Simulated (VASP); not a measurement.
# Si (Fd-3m) in VASP: elastic constants with r2SCAN

Aim: the elastic constants of Si with r2SCAN.

Everything below comes from runs of VASP 6.6.1. Logs are shortened: lines on timing, memory, paths and dates and some standing lists are left out, and cuts for length are marked.

### 1 The cell of the first run

Symmetry: Fd-3m, No. 227, cubic system. Conventional cell: a = 5.320 Å, b = 5.320 Å, c = 5.320 Å, α = 90.00°, β = 90.00°, γ = 90.00°. Si (site symmetry -43m) has 4 Si at 2.30 Å within 3.0 Å.

### 2 Elastic constants, r2SCAN

INCAR reads:

```
SYSTEM = Si
PREC     = Accurate       ! precision mode
ENCUT    = 600            ! plane-wave cutoff, eV
EDIFF    = 1E-8           ! SCF threshold, eV
ISMEAR   = 0              ! smearing method
SIGMA    = 0.03           ! smearing width, eV
LREAL    = .FALSE.        ! projectors in reciprocal space
LASPH    = .TRUE.         ! aspherical terms in the spheres
NELM     = 60             ! most SCF steps
ALGO     = Normal         ! electronic algorithm
ISIF     = 3              ! what is computed and relaxed
LWAVE    = .FALSE.        ! write WAVECAR
LCHARG   = .FALSE.        ! write CHGCAR
METAGGA  = R2SCAN         ! meta-GGA
LMIXTAU  = .TRUE.       
IBRION   = 6              ! ionic algorithm
NFREE    = 2            
POTIM    = 0.015          ! step
NSW      = 1              ! ionic steps
LUSENCCL = .FALSE.
```

KPOINTS reads:

```
regular mesh
0
G
  12 12 12
  0 0 0
```

POSCAR reads:

```
Si
1.0
    0.0000000000      2.6600181301      2.6600181301
    2.6600181301      0.0000000000      2.6600181301
    2.6600181301      2.6600181301      0.0000000000
Si
2
Direct
    0.0000000000      0.0000000000      0.0000000000
    0.2500000000      0.2500000000      0.2500000000
```

Potentials or basis: VASP PAW PBE potentials, release 64 (Si).

The run is started by

```bash
> cat potpaw_PBE.64/Si/POTCAR > POTCAR
> mpirun -np 1 vasp_std > vasp.out
```

OUTCAR:

```text
SYSTEM = Si
   PREC = Accurate
   ENCUT = 600
   EDIFF = 1E-8
   ISMEAR = 0
   LREAL = .FALSE.
   LASPH = .TRUE.
   NELM = 60
   ISIF = 3
   METAGGA = R2SCAN
   IBRION = 6
   NFREE = 2
   POTIM = 0.015
   NSW = 1

 ion  position               nearest neighbor table
   1  0.000  0.000  0.000-   2 2.30   2 2.30   2 2.30   2 2.30
   2  0.250  0.250  0.250-   1 2.30   1 2.30   1 2.30   1 2.30

  LATTYP: Found a face centered cubic cell.
 ALAT       =     5.3200362602

  Lattice vectors:

 A1 = (   0.0000000000,   2.6600181301,   2.6600181301)
 A2 = (   2.6600181301,   0.0000000000,   2.6600181301)
 A3 = (   2.6600181301,   2.6600181301,   0.0000000000)

Analysis of symmetry for initial positions (statically):
=====================================================================
 Subroutine PRICEL returns:
 Original cell was already a primitive cell.

 Routine SETGRP: Setting up the symmetry group for a
 face centered cubic supercell.

 Subroutine GETGRP returns: Found 48 space group operations
 (whereof 24 operations were pure point group operations)
 out of a pool of 48 trial point group operations.

The static configuration has the point symmetry T_d .
 The point group associated with its full space group is O_h .

Analysis of symmetry for dynamics (positions and initial velocities):
=====================================================================
 Subroutine PRICEL returns:
 Original cell was already a primitive cell.

 Routine SETGRP: Setting up the symmetry group for a
 face centered cubic supercell.

 Subroutine GETGRP returns: Found 48 space group operations
 (whereof 24 operations were pure point group operations)
 out of a pool of 48 trial point group operations.

The dynamic configuration has the point symmetry T_d .
 The point group associated with its full space group is O_h .

 Subroutine INISYM returns: Found 48 space group operations
 (whereof 24 operations are pure point group operations),
 and found     1 'primitive' translations

----------------------------------------------------------------------------------------

                                     Primitive cell

  volume of cell :      37.6430

  direct lattice vectors                    reciprocal lattice vectors
     0.000000000  2.660018130  2.660018130    -0.187968644  0.187968644  0.187968644
     2.660018130  0.000000000  2.660018130     0.187968644 -0.187968644  0.187968644
     2.660018130  2.660018130  0.000000000     0.187968644  0.187968644 -0.187968644

  length of vectors
     3.761833716  3.761833716  3.761833716     0.325571241  0.325571241  0.325571241

  position of ions in fractional coordinates (direct lattice)
     0.000000000  0.000000000  0.000000000
     0.250000000  0.250000000  0.250000000

  ion indices of the primitive-cell ions
   primitive index   ion index
                 1           1
                 2           2

----------------------------------------------------------------------------------------

 KPOINTS: regular mesh

Automatic generation of k-mesh.
 Grid dimensions read from file:
 generate k-points for:   12   12   12

 Generating k-lattice:

  Cartesian coordinates                     Fractional coordinates (reciprocal lattice)
    -0.015664054  0.015664054  0.015664054     0.083333333  0.000000000  0.000000000
     0.015664054 -0.015664054  0.015664054     0.000000000  0.083333333  0.000000000
     0.015664054  0.015664054 -0.015664054     0.000000000  0.000000000  0.083333333

  Length of vectors
     0.027130937  0.027130937  0.027130937

  Shift w.r.t. Gamma in fractional coordinates (k-lattice)
     0.000000000  0.000000000  0.000000000

 Subroutine IBZKPT returns following result:
 ===========================================
[... 69 lines left out ...]
  volume/ion in A,a.u.               =      18.82       127.01
  Fermi-wavevector in a.u.,A,eV,Ry     =   0.976960  1.846187 12.986099  0.954451
  Thomas-Fermi vector in A             =   2.107620
   LORBIT       =      0    0 simple, 1 ext, 2 COOP (PROOUT), +10 PAW based schemes
   METAGGA = R2SCAN    functional components
   LHFCALC =     F    Hartree Fock is set to
   AEXX    =    0.0000 exact exchange contribution
   IVDW    =     0    specifies the selected vdW correction
   LEPSILON=     F    determine dielectric tensor
   LRPA    =     F    only Hartree local field effects (RPA)
 finite differences with symmetry
 non-spin polarized calculation
 Gauss-broadening in eV      SIGMA  =   0.03
  energy-cutoff  :      600.00
  volume of cell :       37.64
 maximum number of plane-waves:      1283
   NGX = 15   NGY = 15   NGZ = 15

--------------------------------------- Ionic step        1  -------------------------------------------

 number of electron       7.9999999 magnetization

 Free energy of the ion-electron system (eV)
  ---------------------------------------------------
  ext. energy  EPLUGINS =         0.00000000
  ---------------------------------------------------
  free energy    TOTEN  =       -17.49279255 eV

  energy without entropy =      -17.49279255  energy(sigma->0) =      -17.49279255

------------------------ aborting loop because EDIFF is reached ----------------------------------------

  FORCE on cell =-STRESS in cart. coord.  units (eV):
  Direction    XX          YY          ZZ          XY          YZ          ZX
  --------------------------------------------------------------------------------------
  -------------------------------------------------------------------------------------
  Total        1.7588051      1.7588051      1.7588051      0.0000000     -0.0000000     -0.0000000
  in kB       74.8590864     74.8590864     74.8590864      0.0000000     -0.0000000     -0.0000000
  external PRESSURE =      74.8590864 kB  Pullay stress =       0.0000000 kB
[... 89 lines left out ...]
  FREE ENERGIE OF THE ION-ELECTRON SYSTEM (eV)
  ---------------------------------------------------
  free  energy   TOTEN  =       -17.4611495161 eV

  energy  without entropy=      -17.4611495161  energy(sigma->0) =      -17.46114952

[... ionic steps 4 to 12 ...]

--------------------------------------- Ionic step       13  -------------------------------------------

 number of electron       7.9999999 magnetization

------------------------ aborting loop because EDIFF is reached ----------------------------------------
[... 67 lines left out ...]
--------------------------------------- Ionic step       15  -------------------------------------------

 number of electron       8.0000000 magnetization

 Free energy of the ion-electron system (eV)
  ---------------------------------------------------
  ext. energy  EPLUGINS =         0.00000000
  ---------------------------------------------------
  free energy    TOTEN  =       -17.49101200 eV

  energy without entropy =      -17.49101200  energy(sigma->0) =      -17.49101200

 E-fermi :   6.6180     XC(G=0): -10.1038

 val. band max:        6.4643512448   @ k =   0.0000   0.0000   0.0000
 cond. band min:       7.0429588461   @ k =   0.0000   0.4167   0.4167
 fundamental gap:      0.5786076012
 Fermi energy:         6.6179604929

 k-point     1 :       0.0000    0.0000    0.0000
  band No.  band energies     occupation
      1      -6.5939      2.00000
      2       6.3064      2.00000
      3       6.3860      2.00000
      4       6.4644      2.00000
      5       9.1243      0.00000
      6       9.1686      0.00000
      7       9.2145      0.00000
      8      11.1544      0.00000
[... 243 lines left out ...]
 k-point    24 :      -0.4167    0.1667    0.0000
  band No.  band energies     occupation
      1      -3.6896      2.00000
      2      -0.9034      2.00000
      3       3.1025      2.00000
      4       4.6154      2.00000
      5       8.8737      0.00000
      6      10.9770      0.00000
      7      11.0968      0.00000
      8      15.2023      0.00000

 [... further k-points ...]

------------------------ aborting loop because EDIFF is reached ----------------------------------------

  FORCE on cell =-STRESS in cart. coord.  units (eV):
  Direction    XX          YY          ZZ          XY          YZ          ZX
  --------------------------------------------------------------------------------------
  -------------------------------------------------------------------------------------
  Total        1.7579363      1.7627140      1.7627140      0.0000000     -0.1901283      0.0000000
  in kB       74.8221065     75.0254554     75.0254554      0.0000000     -8.0923287      0.0000000
  external PRESSURE =      74.9576724 kB  Pullay stress =       0.0000000 kB
[... 17 lines left out ...]
  FREE ENERGIE OF THE ION-ELECTRON SYSTEM (eV)
  ---------------------------------------------------
  free  energy   TOTEN  =       -17.4910119996 eV

  energy  without entropy=      -17.4910119996  energy(sigma->0) =      -17.49101200

 INTERNAL STRAIN TENSORS FROM STRAINED CELLS
 ============================================

 INTERNAL STRAIN TENSOR FOR ION    1 for displacements in x,y,z  (eV/Angst):
          X           Y           Z          XY          YZ          ZX
  --------------------------------------------------------------------------------
  x    -0.00000     0.00000     0.00000     0.00000    12.70501    -0.00000
  y     0.00000    -0.00000     0.00000     0.00000     0.00000    12.70491
  z     0.00000     0.00000     0.00000    12.70485     0.00000     0.00000

 INTERNAL STRAIN TENSORS FROM DISPLACED ATOMS
 ============================================

 INTERNAL STRAIN TENSOR FOR ION    1 for displacements in x,y,z  (eV/Angst):
          X           Y           Z          XY          YZ          ZX
  --------------------------------------------------------------------------------
  x    -0.00000     0.00000     0.00000     0.00000    12.68673     0.00000
  y    -0.00000    -0.00000    -0.00000     0.00000     0.00000    12.68673
  z     0.00000     0.00000    -0.00000    12.68673     0.00000     0.00000

 INTERNAL STRAIN TENSOR FOR ION    2 for displacements in x,y,z  (eV/Angst):
          X           Y           Z          XY          YZ          ZX
  --------------------------------------------------------------------------------
  x     0.00000    -0.00000    -0.00000     0.00000   -12.68673     0.00000
  y     0.00000     0.00000     0.00000     0.00000     0.00000   -12.68673
  z    -0.00000    -0.00000     0.00000   -12.68673     0.00000     0.00000

 Eigenvectors and eigenvalues of the dynamical matrix
 ----------------------------------------------------

   1 f  =   16.599220 THz   104.295976 2PiTHz  553.690384 cm-1    68.648827 meV
             X         Y         Z           dx          dy          dz
      0.000000  0.000000  0.000000     0.000000   -0.707107    0.000000
      1.330009  1.330009  1.330009     0.000000    0.707107    0.000000
[... 21 lines left out ...]
   6 f  =    0.000000 THz     0.000000 2PiTHz    0.000000 cm-1     0.000000 meV
             X         Y         Z           dx          dy          dz
      0.000000  0.000000  0.000000     0.000000    0.000000    0.707107
      1.330009  1.330009  1.330009     0.000000    0.000000    0.707107

--------------------------------------------------------------------------------------------------------

 ELASTIC MODULI CONTR FROM IONIC RELAXATION (kBar)
 Direction    XX          YY          ZZ          XY          YZ          ZX
 --------------------------------------------------------------------------------
 XX          -0.0000     -0.0000      0.0000     -0.0000      0.0000      0.0000
 YY          -0.0000     -0.0000     -0.0000     -0.0000     -0.0000      0.0000
 ZZ           0.0000     -0.0000     -0.0000      0.0000     -0.0000      0.0000
 XY          -0.0000     -0.0000      0.0000   -432.7205      0.0000      0.0000
 YZ           0.0000     -0.0000     -0.0000      0.0000   -432.7205      0.0000
 ZX           0.0000      0.0000      0.0000      0.0000      0.0000   -432.7205
 --------------------------------------------------------------------------------

 TOTAL ELASTIC MODULI (kBar)
 Direction    XX          YY          ZZ          XY          YZ          ZX
 --------------------------------------------------------------------------------
 XX        1913.8762    843.7543    843.7543     -0.0000      0.0000     -0.0000
 YY         843.7543   1913.8762    843.7543      0.0000     -0.0000      0.0000
 ZZ         843.7543    843.7543   1913.8762      0.0000     -0.0000     -0.0000
 XY          -0.0000      0.0000      0.0000    869.6811      0.0000     -0.0000
 YZ           0.0000     -0.0000     -0.0000      0.0000    869.6811      0.0000
 ZX          -0.0000      0.0000     -0.0000     -0.0000      0.0000    869.6811
 --------------------------------------------------------------------------------
```

Run time: 42 min. Hardware: 1 × NVIDIA H100 80GB with 1 thread of AMD EPYC 7R13 (Zen 3), shared host; peak memory 1.5 GiB.

Results:

| Quantity | Value |
| --- | --- |
| Elastic constants C11, C12, C44 | 199, 92, 87 GPa |
| Voigt bulk modulus | 128 GPa |
| Highest phonon frequency at Γ | 554 cm⁻¹ |

Phonon frequencies in cm⁻¹ (negative: imaginary):
| q point | frequencies |
| --- | --- |
| (0.000, 0.000, 0.000) | 0 0 0 554 554 554 |

Elastic tensor in Voigt notation (GPa, in the Cartesian axes of the cell as first typed):
```
199  92  92   0   0   0
 92 199  92   0   0   0
 92  92 199   0   0   0
  0   0   0  87   0   0
  0   0   0   0  87   0
  0   0   0   0   0  87
```

Clamped-ion elastic tensor (GPa):
```
199  92  92   0   0   0
 92 199  92   0   0   0
 92  92 199   0   0   0
  0   0   0 130   0   0
  0   0   0   0 130   0
  0   0   0   0   0 130
```

Note on the elastic constants: the cell is under a pressure of 7.5 GPa, the mean of the first three numbers on OUTCAR's first "in kB" line. By convention, VASP's IBRION = 6 tables give the curvature of the energy in logarithmic strain, while the moduli and stability follow from the slopes of stress against strain. In a stressed cell the two differ by the pressure in the nine constants of the upper-left block (C11, C12, …, C33). So 7.5 GPa was added to those nine, and the others, such as C44, are unchanged. That makes C11 199 GPa in place of 191, and the Voigt bulk modulus 128 GPa in place of 120. The table in the OUTCAR excerpt is as VASP printed it.

Caveat: the cell is under stress, which shifts elastic constants; the PAW data sets were made with another functional, which shifts forces and pressure a little.
